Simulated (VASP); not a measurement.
# Ru2Pt (P-3m1) in VASP: a series of runs, part 2 of 2

VASP 6.6.1. Earlier steps stand in the parts before.

## Step 3: Relaxation of cell and atoms, PBE

This run uses another cell than the first one, of 14.41 Å³/atom.

Input file INCAR:

```
ALGO     = Normal         # electronic algorithm
EDIFF    = 1E-7           # SCF threshold, eV
EDIFFG   = -0.04          # ionic threshold
ENCUT    = 500            # plane-wave cutoff, eV
GGA      = PE             # functional
GGA_COMPAT= F            
IBRION   = 2              # ionic algorithm
ISIF     = 3              # what is computed and relaxed
ISMEAR   = 0              # smearing method
LASPH    = T              # aspherical terms in the spheres
LCHARG   = F              # write CHGCAR
LREAL    = F              # projectors in reciprocal space
LWAVE    = F              # write WAVECAR
NELM     = 120            # most SCF steps
NELMIN   = 4            
NSW      = 90             # ionic steps
PREC     = Accurate       # precision mode
SIGMA    = 0.1            # smearing width, eV
```

Input file KPOINTS:

```
k-points
0
Gamma
  6 6 4
```

Input file POSCAR:

```
Ru2Pt
1.0
    2.7225933636      0.0000000000      0.0000000000
   -1.3612966818      2.3578350170      0.0000000000
    0.0000000000      0.0000000000      6.7340933015
Ru Pt
2 1
Direct
    0.6666666667      0.3333333333      0.6538888591
    0.3333333333      0.6666666667      0.3461111409
    0.0000000000      0.0000000000      0.0000000000
```

Potentials or basis: VASP PAW PBE potentials, release 64 (Ru_pv, Pt).

Started as:

```sh
$ cat potpaw_PBE.64/Ru_pv/POTCAR potpaw_PBE.64/Pt/POTCAR > POTCAR
$ mpirun -np 1 vasp_std > vasp.out
```

OUTCAR:

```text
EDIFF = 1E-7
   EDIFFG = -0.04
   ENCUT = 500
   GGA = PE
   IBRION = 2
   ISIF = 3
   ISMEAR = 0
   LASPH = T
   LREAL = F
   NELM = 120
   NELMIN = 4
   NSW = 90
   PREC = Accurate

 ion  position               nearest neighbor table
   1  0.667  0.333  0.654-   2 2.60   2 2.60   2 2.60   3 2.81   3 2.81   3 2.81
   2  0.333  0.667  0.346-   1 2.60   1 2.60   1 2.60   3 2.81   3 2.81   3 2.81
   3  0.000  0.000  0.000-   1 2.81   2 2.81   2 2.81   1 2.81   1 2.81   2 2.81

  LATTYP: Found a hexagonal cell.
 ALAT       =     2.7225933636
 C/A-ratio  =     2.4734113406

  Lattice vectors:

 A1 = (   2.7225933636,   0.0000000000,   0.0000000000)
 A2 = (  -1.3612966818,   2.3578350170,   0.0000000000)
 A3 = (   0.0000000000,   0.0000000000,   6.7340933015)

Analysis of symmetry for initial positions (statically):
=====================================================================
 Subroutine PRICEL returns:
 Original cell was already a primitive cell.

 Routine SETGRP: Setting up the symmetry group for a
 hexagonal supercell.

 Subroutine GETGRP returns: Found 12 space group operations
 (whereof 12 operations were pure point group operations)
[... 154 lines left out ...]
   NGX =  9   NGY =  9   NGZ = 25

--------------------------------------- Ionic step        1  -------------------------------------------

 number of electron      38.0000000 magnetization

 Free energy of the ion-electron system (eV)
  ---------------------------------------------------
  ext. energy  EPLUGINS =         0.00000000
  ---------------------------------------------------
  free energy    TOTEN  =       -24.44385485 eV

  energy without entropy =      -24.42602602  energy(sigma->0) =      -24.43494043

------------------------ aborting loop because EDIFF is reached ----------------------------------------

  FORCE on cell =-STRESS in cart. coord.  units (eV):
  Direction    XX          YY          ZZ          XY          YZ          ZX
  --------------------------------------------------------------------------------------
  -------------------------------------------------------------------------------------
  Total        0.2437329      0.2437329     -0.0430609      0.0000000      0.0000000      0.0000000
  in kB        9.0333618      9.0333618     -1.5959451      0.0000000      0.0000000      0.0000000
  external PRESSURE =       5.4902595 kB  Pullay stress =       0.0000000 kB
[... 209 lines left out ...]
--------------------------------------- Ionic step        7  -------------------------------------------

 number of electron      38.0000014 magnetization

 Free energy of the ion-electron system (eV)
  ---------------------------------------------------
  ext. energy  EPLUGINS =         0.00000000
  ---------------------------------------------------
  free energy    TOTEN  =       -24.45159670 eV

  energy without entropy =      -24.43402958  energy(sigma->0) =      -24.44281314

 E-fermi :  11.9309     XC(G=0): -13.7129

 val. band max:       11.9189777830   @ k =   0.3333   0.1667   0.2500
 cond. band min:      11.9504458483   @ k =   0.0000   0.3333   0.2500
 fundamental gap:      0.0314680653
 Fermi energy:        11.9308615261

 k-point     1 :       0.0000    0.0000    0.0000
  band No.  band energies     occupation
      1     -31.5262      2.00000
      2     -30.8164      2.00000
      3     -30.7663      2.00000
      4     -30.7663      2.00000
      5     -30.6414      2.00000
      6     -30.6414      2.00000
[... 643 lines left out ...]
  FREE ENERGIE OF THE ION-ELECTRON SYSTEM (eV)
  ---------------------------------------------------
  free  energy   TOTEN  =       -24.4515967017 eV

  energy  without entropy=      -24.4340295846  energy(sigma->0) =      -24.44281314

 reached required accuracy - stopping structural energy minimisation
```

OSZICAR:

```text
N       E                     dE             d eps       ncg     rms          rms(c)
DAV:   1     0.363726115918E+03    0.36373E+03   -0.22560E+04  1168   0.170E+03
[... 74 lines left out ...]
DAV:   2    -0.244521379842E+02    0.19984E-02   -0.98240E-03  1225   0.927E-01    0.174E-01
DAV:   3    -0.244519161847E+02    0.22180E-03   -0.49146E-03  1217   0.607E-01    0.198E-01
DAV:   4    -0.244515893832E+02    0.32680E-03   -0.13839E-03  1293   0.332E-01    0.309E-02
DAV:   5    -0.244515935856E+02   -0.42024E-05   -0.64344E-05  1239   0.633E-02    0.167E-02
DAV:   6    -0.244515963188E+02   -0.27332E-05   -0.59556E-06  1504   0.172E-02    0.844E-03
DAV:   7    -0.244515966559E+02   -0.33717E-06   -0.10616E-06  1263   0.948E-03    0.183E-03
DAV:   8    -0.244515967017E+02   -0.45779E-07   -0.11456E-07   648   0.320E-03
   7 F= -.24451597E+02 E0= -.24442813E+02  d E =-.144832E-03
```

CONTCAR:

```text
Ru2Pt
   1.00000000000000
     2.7262699676635647    0.0000000000000000    0.0000000000000000
    -1.3631349838317823    2.3610190495184935   -0.0000000000000000
    -0.0000000000000000    0.0000000000000000    6.7472024302110798
  Ru              Pt
     2     1
Direct
     0.6666666667000030    0.3333333332999970    0.6511175637035734
     0.3333333332999970    0.6666666667000030    0.3488824362964265
     0.0000000000000000    0.0000000000000000    0.0000000000000000

  0.00000000E+00  0.00000000E+00  0.00000000E+00
  0.00000000E+00  0.00000000E+00  0.00000000E+00
  0.00000000E+00  0.00000000E+00  0.00000000E+00
```

Run time: 2.2 min. Hardware: 1 thread of Intel Xeon (Emerald Rapids), shared host; peak memory 0.17 GiB.

What came out:

| Quantity | Value |
| --- | --- |
| Free energy | -24.4516 eV |
| Relaxed volume | 14.48 Å³/atom |
| Relaxed cell | a = 2.726 Å, b = 2.726 Å, c = 6.747 Å, α = 90.00°, β = 90.00°, γ = 120.00° |
| Space group after relaxing (to 0.1 Å) | P-3m1 (No. 164) |
| Energy gained by relaxing | 2.6 meV/atom |
| Ionic steps | 7 |
| Pressure after relaxing | 0.0 GPa |
| Band gap on the k mesh | zero (bands 19 and 20 overlap by 2.77 eV) |

The path:
```csv
step,energy change (eV),largest force (eV/Å),pressure (GPa),volume (Å³)
1,0.0000,0.3985,0.55,43.23
2,-0.0065,0.0309,-0.67,43.54
3,-0.0069,0.0546,-0.46,43.48
4,-0.0070,0.0731,1.18,43.27
5,-0.0076,0.0089,0.37,43.37
6,-0.0075,0.0094,-0.41,43.50
7,-0.0077,0.0007,0.01,43.43
```

Final structure:
```xyz
3
Lattice="2.7263 0.0000 0.0000 -1.3631 2.3610 0.0000 0.0000 0.0000 6.7472" Properties=species:S:1:pos:R:3 pbc="T T T"
Ru    1.3631    0.7870    4.3932
Ru    0.0000    1.5740    2.3540
Pt    0.0000    0.0000    0.0000
```

Caveat: the k points lie up to 0.44 Å⁻¹ apart in the final cell, too coarse for converged energies and pressures of a metal; spin-orbit coupling is left out, which moves the levels of the heavy elements.

## Step 4: Single point, PBE

This run uses another cell than the first one, of 14.41 Å³/atom.

Input file INCAR:

```
  ALGO = Normal
  EDIFF = 1E-6
  ENCUT = 500
  GGA = PE
  GGA_COMPAT = False
  ISIF = 2
  ISMEAR = 0
  LASPH = True
  LCHARG = False
  LREAL = False
  LWAVE = False
  NBANDS = 26
  NELM = 120
  PREC = Accurate
  SIGMA = 0.2
```

Input file KPOINTS:

```
k-points
0
Gamma
  8 8 3
```

POSCAR is that of step 3.

Started as:

```sh
$ cat potpaw_PBE.64/Ru_pv/POTCAR potpaw_PBE.64/Pt/POTCAR > POTCAR
$ mpirun -np 1 vasp_std > vasp.out
```

Run time: 16 s. Hardware: 1 thread of Intel Xeon 8481C, shared host; peak memory 0.17 GiB.

The run converged. Its results:

```
Free energy            : -24.5412 eV
Pressure               : 0.2 GPa
Largest force          : 0.010 eV/Å
Band gap on the k mesh : zero (bands 19 and 20 overlap by 2.73 eV)
```

Forces on the atoms (eV/Å):
```
Ru   0.000  0.000 -0.010
Ru   0.000  0.000  0.010
Pt   0.000  0.000  0.000
```

Levels at points of the mesh, in eV from the Fermi level:
```csv
k point,band 16,band 17,band 18,band 19,band 20,band 21,band 22,band 23
"(0.00, 0.00, 0.00)",-2.54,-2.50,-1.73,-1.04,-1.04,-0.25,-0.25,0.76
"(0.50, 0.00, 0.00)",-2.01,0.20,1.15,1.36,1.44,1.79,2.51,3.50
```

Caveat: spin-orbit coupling is left out, which moves the levels of the heavy elements.

## Step 5: Single point, PBE

This run uses another cell than the first one, of 14.48 Å³/atom.

Input file INCAR:

```
  PREC = Accurate
  ENCUT = 500
  EDIFF = 1E-6
  ISMEAR = 0
  SIGMA = 0.1
  LREAL = False
  LASPH = True
  NELM = 120
  ALGO = Normal
  ISIF = 2
  LWAVE = False
  LCHARG = False
  GGA = PE
  NBANDS = 26
  GGA_COMPAT = False
```

Input file KPOINTS:

```
regular mesh
0
Gamma
  6 6 4
```

Input file POSCAR:

```
Ru2Pt
1.0
    2.7260861565      0.0000000000      0.0000000000
   -1.3630430782      2.3608598644      0.0000000000
    0.0000000000      0.0000000000      6.7482388952
Ru Pt
2 1
Direct
    0.6666666667      0.3333333333      0.6507866129
    0.3333333333      0.6666666667      0.3492133871
    0.0000000000      0.0000000000      0.0000000000
```

Started as:

```sh
$ cat potpaw_PBE.64/Ru_pv/POTCAR potpaw_PBE.64/Pt/POTCAR > POTCAR
$ mpirun -np 1 vasp_std > vasp.out
```

It took 21 s on 1 thread of Intel Xeon 8481C, shared host; peak memory 0.17 GiB.

Results (log left out):

| Quantity | Value |
| --- | --- |
| Free energy | -24.4516 eV |
| Pressure | 0.1 GPa |
| Largest force | 0.052 eV/Å |
| Band gap on the k mesh | zero (bands 19 and 20 overlap by 2.76 eV) |

Forces in eV/Å, atoms in the order of the input:
```
Ru   0.000  0.000  0.052
Ru   0.000  0.000 -0.052
Pt   0.000  0.000  0.000
```

Levels at points of the mesh, in eV from the Fermi level:
```
           k point  band 15  band 16  band 17  band 18  band 19  band 20  band 21  band 22  band 23  band 24
(0.00, 0.00, 0.00)    -2.58    -2.58    -2.58    -1.60    -1.08    -1.08    -0.29    -0.29     0.83     0.83
(0.50, 0.00, 0.00)    -2.31    -1.98     0.12     1.15     1.31     1.42     1.81     2.42     3.46     3.98
(0.00, 0.00, 0.50)    -2.67    -2.44    -2.44    -1.48    -1.48    -0.45    -0.45     0.42     1.20     1.20
(0.50, 0.00, 0.50)    -1.17    -1.15     0.14     0.29     0.50     0.82     1.43     1.72     4.23     4.28
```

Caveat: the k points lie up to 0.44 Å⁻¹ apart, too coarse for converged energies and pressures of a metal; spin-orbit coupling is left out, which moves the levels of the heavy elements.

## Step 6: Summary

| task | cell | k mesh | smearing | gap on the mesh (eV) | pressure (GPa) | largest force (eV/Å) |
| --- | --- | --- | --- | --- | --- | --- |
| single point | a = 2.734, b = 2.734, c = 6.693 Å, angles 90.0, 90.0, 120.0°, 3 atoms, atomic positions A | 7 × 7 × 4 | gaussian 0.2 eV | none | -0.4 | 0.03 |
| relaxation of cell and atoms | relaxed from a = 2.723, b = 2.723, c = 6.734 Å, angles 90.0, 90.0, 120.0°, 3 atoms, atomic positions B | 6 × 6 × 4 | gaussian 0.1 eV | none | 0.0 | - |
| single point | a = 2.723, b = 2.723, c = 6.734 Å, angles 90.0, 90.0, 120.0°, 3 atoms, atomic positions B | 8 × 8 × 3 | gaussian 0.2 eV | none | 0.2 | 0.01 |
| single point | a = 2.726, b = 2.726, c = 6.748 Å, angles 90.0, 90.0, 120.0°, 3 atoms, atomic positions C | 6 × 6 × 4 | gaussian 0.1 eV | none | 0.1 | 0.05 |

Alike in all rows: level PBE; potentials or basis VASP PAW PBE potentials, release 64 (Ru_pv, Pt); no spin polarisation; cutoff (eV) 500.

Caveats: some runs use coarse meshes; spin-orbit coupling is left out, which moves the levels of the heavy elements.

Total energies depend on the potentials used, so only differences within one code and one set of settings carry meaning.

The gap in the log of VASP goes by the Fermi energy; the results here count the filled bands.